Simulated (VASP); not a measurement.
# InSb (F-43m) in VASP: single point with PBE

Aim: the single point of InSb with PBE.

Everything below comes from runs of VASP 6.6.1. Logs are shortened: lines on timing, memory, paths and dates and some standing lists are left out, and cuts for length are marked.

## 1. The cell of the first run

It takes space group F-43m (No. 216, cubic). Conventional cell: a = 6.635 Å, b = 6.635 Å, c = 6.635 Å, α = 90.00°, β = 90.00°, γ = 90.00°. Within 3.8 Å of In (site symmetry -43m) lie 4 Sb at 2.87 Å. Within 3.8 Å of Sb (site symmetry -43m) lie 4 In at 2.87 Å.

## 2. Single point, PBE

Contents of POSCAR:

```
InSb
1.0
    0.0000000000      3.3175971457      3.3175971457
    3.3175971457      0.0000000000      3.3175971457
    3.3175971457      3.3175971457      0.0000000000
In Sb
1 1
Direct
    0.0000000000      0.0000000000      0.0000000000
    0.2500000000      0.2500000000      0.2500000000
```

Contents of INCAR.step1:

```
PREC = Accurate
ENCUT = 400
EDIFF = 1E-6
ISMEAR = 0
SIGMA = 0.1
LREAL = F
LASPH = T
NELM = 120
ALGO = Normal
ISIF = 2
LWAVE = F
LCHARG = T
GGA = PE
NBANDS = 16
GGA_COMPAT = F
NEDOS = 2001
LORBIT = 11
```

Contents of KPOINTS.step1:

```
regular mesh
0
Gamma
  12 12 12
```

Contents of INCAR.step2:

```
PREC = Accurate
ENCUT = 400
EDIFF = 1E-6
ISMEAR = -5
SIGMA = 0.1
LREAL = F
LASPH = T
NELM = 120
ALGO = Normal
ISIF = 2
LWAVE = F
LCHARG = F
GGA = PE
LORBIT = 10
NEDOS = 1001
ICHARG = 11
GGA_COMPAT = F
```

Contents of KPOINTS.step2:

```
regular mesh
0
Gamma
  18 18 18
```

Potentials or basis: VASP PAW PBE potentials, release 64 (In_d, Sb).

On the command line:

```sh
$ cat potpaw_PBE.64/In_d/POTCAR potpaw_PBE.64/Sb/POTCAR > POTCAR
$ cp INCAR.step1 INCAR
$ cp KPOINTS.step1 KPOINTS
$ mpirun -np 1 vasp_std > vasp.out
$ cp INCAR.step2 INCAR
$ cp KPOINTS.step2 KPOINTS
$ mpirun -np 1 vasp_std > vasp.out
```

OUTCAR:

```text
PREC = Accurate
   ENCUT = 400
   EDIFF = 1E-6
   ISMEAR = -5
   LREAL = F
   LASPH = T
   NELM = 120
   ISIF = 2
   GGA = PE
   LORBIT = 10
   ICHARG = 11

 ion  position               nearest neighbor table
   1  0.000  0.000  0.000-   2 2.87   2 2.87   2 2.87   2 2.87
   2  0.250  0.250  0.250-   1 2.87   1 2.87   1 2.87   1 2.87

  LATTYP: Found a face centered cubic cell.
 ALAT       =     6.6351942914

  Lattice vectors:

 A1 = (   0.0000000000,   3.3175971457,   3.3175971457)
 A2 = (   3.3175971457,   0.0000000000,   3.3175971457)
 A3 = (   3.3175971457,   3.3175971457,   0.0000000000)

Analysis of symmetry for initial positions (statically):
=====================================================================
 Subroutine PRICEL returns:
 Original cell was already a primitive cell.

 Routine SETGRP: Setting up the symmetry group for a
 face centered cubic supercell.

 Subroutine GETGRP returns: Found 24 space group operations
 (whereof 24 operations were pure point group operations)
 out of a pool of 48 trial point group operations.

The static configuration has the point symmetry T_d .

Analysis of symmetry for dynamics (positions and initial velocities):
=====================================================================
 Subroutine PRICEL returns:
 Original cell was already a primitive cell.

 Routine SETGRP: Setting up the symmetry group for a
 face centered cubic supercell.

 Subroutine GETGRP returns: Found 24 space group operations
 (whereof 24 operations were pure point group operations)
 out of a pool of 48 trial point group operations.

The dynamic configuration has the point symmetry T_d .

 Subroutine INISYM returns: Found 24 space group operations
 (whereof 24 operations are pure point group operations),
 and found     1 'primitive' translations

----------------------------------------------------------------------------------------

                                     Primitive cell

  volume of cell :      73.0299

  direct lattice vectors                    reciprocal lattice vectors
     0.000000000  3.317597146  3.317597146    -0.150711487  0.150711487  0.150711487
     3.317597146  0.000000000  3.317597146     0.150711487 -0.150711487  0.150711487
     3.317597146  3.317597146  0.000000000     0.150711487  0.150711487 -0.150711487

  length of vectors
[... 99 lines left out ...]
   ISMEAR =    -5;   SIGMA  =   0.10  broadening in eV -4-tet -1-fermi 0-gaus
   EFERMI_NEDOS =   21; number of points for ismear=-14 and -15
   IALGO  =     38    algorithm
   IMIX   =      4    mixing-type and parameters
     AMIX     =   0.40;   BMIX     =  1.00
     AMIX_MAG =   1.60;   BMIX_MAG =  1.00
  volume/ion in A,a.u.               =      36.51       246.42
  Fermi-wavevector in a.u.,A,eV,Ry     =   1.026436  1.939683 14.334711  1.053572
  Thomas-Fermi vector in A             =   2.160329
   LORBIT       =     10    0 simple, 1 ext, 2 COOP (PROOUT), +10 PAW based schemes
   GGA     = PE    functional components
   LHFCALC =     F    Hartree Fock is set to
   AEXX    =    0.0000 exact exchange contribution
   IVDW    =     0    specifies the selected vdW correction
   LEPSILON=     F    determine dielectric tensor
   LRPA    =     F    only Hartree local field effects (RPA)
 non-spin polarized calculation
 Fermi weights with tetrahedron method with Bloechl corrections
  energy-cutoff  :      400.00
  volume of cell :       73.03
 maximum number of plane-waves:      1363

 number of electron      17.9999998 magnetization

 Free energy of the ion-electron system (eV)
  ---------------------------------------------------
  ext. energy  EPLUGINS =         0.00000000
  ---------------------------------------------------
  free energy    TOTEN  =        -6.95373754 eV

  energy without entropy =       -6.95373754  energy(sigma->0) =       -6.95373754

 E-fermi :   4.3784     XC(G=0):  -8.3832

 val. band max:        4.3783765210   @ k =   0.0000   0.0000   0.0000
 cond. band min:       4.3783767573   @ k =   0.0000   0.0000   0.0000
 fundamental gap:      0.0000002363
 Fermi energy:         4.3783908176

 k-point     1 :       0.0000    0.0000    0.0000
  band No.  band energies     occupation
      1     -10.0896      2.00000
      2     -10.0896      2.00000
      3     -10.0896      2.00000
      4     -10.0216      2.00000
      5     -10.0216      2.00000
      6      -5.9075      2.00000
      7       3.7880      2.00000
      8       4.3784      2.00000
      9       4.3784      2.00000
     10       4.3784      0.00000
     11       7.3446      0.00000
     12       7.3446      0.00000
     13       7.3446      0.00000
[... 354 lines left out ...]
  band No.  band energies     occupation
      1     -10.1071      2.00000
      2     -10.0822      2.00000
      3     -10.0807      2.00000
      4     -10.0225      2.00000
      5     -10.0209      2.00000
      6      -5.4383      2.00000
      7       0.9472      2.00000
      8       3.5346      2.00000
      9       3.9653      2.00000
     10       5.3409      0.00000
     11       7.8984      0.00000
     12       8.0402      0.00000
     13       8.8306      0.00000

 [... further k-points ...]

------------------------ aborting loop because EDIFF is reached ----------------------------------------

  FORCE on cell =-STRESS in cart. coord.  units (eV):
  Direction    XX          YY          ZZ          XY          YZ          ZX
  --------------------------------------------------------------------------------------
  -------------------------------------------------------------------------------------
  Total       -0.0102357     -0.0102357     -0.0102357      0.0000000      0.0000000     -0.0000000
  in kB       -0.2245580     -0.2245580     -0.2245580      0.0000000      0.0000000     -0.0000000
  external PRESSURE =      -0.2245580 kB  Pullay stress =       0.0000000 kB

 VOLUME and BASIS-vectors are now :
 -----------------------------------------------------------------------------
  energy-cutoff  :      400.00
  volume of cell :       73.03
      direct lattice vectors                 reciprocal lattice vectors
     0.000000000  3.317597146  3.317597146    -0.150711487  0.150711487  0.150711487
     3.317597146  0.000000000  3.317597146     0.150711487 -0.150711487  0.150711487
     3.317597146  3.317597146  0.000000000     0.150711487  0.150711487 -0.150711487

 POSITION                                       TOTAL-FORCE (eV/Angst)
 -----------------------------------------------------------------------------------
      0.00000      0.00000      0.00000         0.000000      0.000000      0.000000
      1.65880      1.65880      1.65880        -0.000000     -0.000000     -0.000000
 -----------------------------------------------------------------------------------
    total drift:                                0.000000      0.000000      0.000000

  FREE ENERGIE OF THE ION-ELECTRON SYSTEM (eV)
  ---------------------------------------------------
  free  energy   TOTEN  =        -6.9537375362 eV

  energy  without entropy=       -6.9537375362  energy(sigma->0) =       -6.95373754

 total charge

# of ion       s       p       d       tot
------------------------------------------
    1        0.875   0.652   9.859  11.387
    2        1.143   1.295   0.017   2.455
--------------------------------------------------
tot          2.018   1.947   9.876  13.842
```

OSZICAR.step1:

```text
N       E                     dE             d eps       ncg     rms          rms(c)
DAV:   1     0.104053573882E+03    0.10405E+03   -0.67915E+03  2304   0.902E+02
DAV:   2    -0.373124552765E+00   -0.10443E+03   -0.10130E+03  2560   0.250E+02
DAV:   3    -0.686221930025E+01   -0.64891E+01   -0.64717E+01  3000   0.679E+01
DAV:   4    -0.703995112116E+01   -0.17773E+00   -0.17771E+00  2848   0.132E+01
DAV:   5    -0.704969775459E+01   -0.97466E-02   -0.97465E-02  3560   0.244E+00    0.371E+00
DAV:   6    -0.696110540335E+01    0.88592E-01   -0.14960E-01  3376   0.556E+00    0.216E+00
DAV:   7    -0.695115803609E+01    0.99474E-02   -0.59939E-02  3032   0.216E+00    0.587E-01
DAV:   8    -0.695233677904E+01   -0.11787E-02   -0.69327E-03  3096   0.913E-01    0.210E-01
DAV:   9    -0.695298396567E+01   -0.64719E-03   -0.87227E-04  2816   0.248E-01    0.693E-02
DAV:  10    -0.695304328313E+01   -0.59317E-04   -0.49603E-05  3120   0.457E-02    0.305E-02
DAV:  11    -0.695308871855E+01   -0.45435E-04   -0.81573E-05  2608   0.551E-02    0.212E-02
DAV:  12    -0.695308983903E+01   -0.11205E-05   -0.11753E-06  2752   0.713E-03    0.710E-03
DAV:  13    -0.695309063101E+01   -0.79198E-06   -0.16143E-06  2688   0.720E-03
   1 F= -.69530906E+01 E0= -.69530135E+01  d E =-.154200E-03
```

It took 65 s on 1 thread of Intel Xeon (Emerald Rapids), shared host; peak memory 0.28 GiB.

Results:

```yaml
Valence_electrons_inside_the_program's_atomic_spheres: In 11.39; Sb 2.46
```

Caveat: spin-orbit coupling is left out, which moves the levels of the heavy elements.
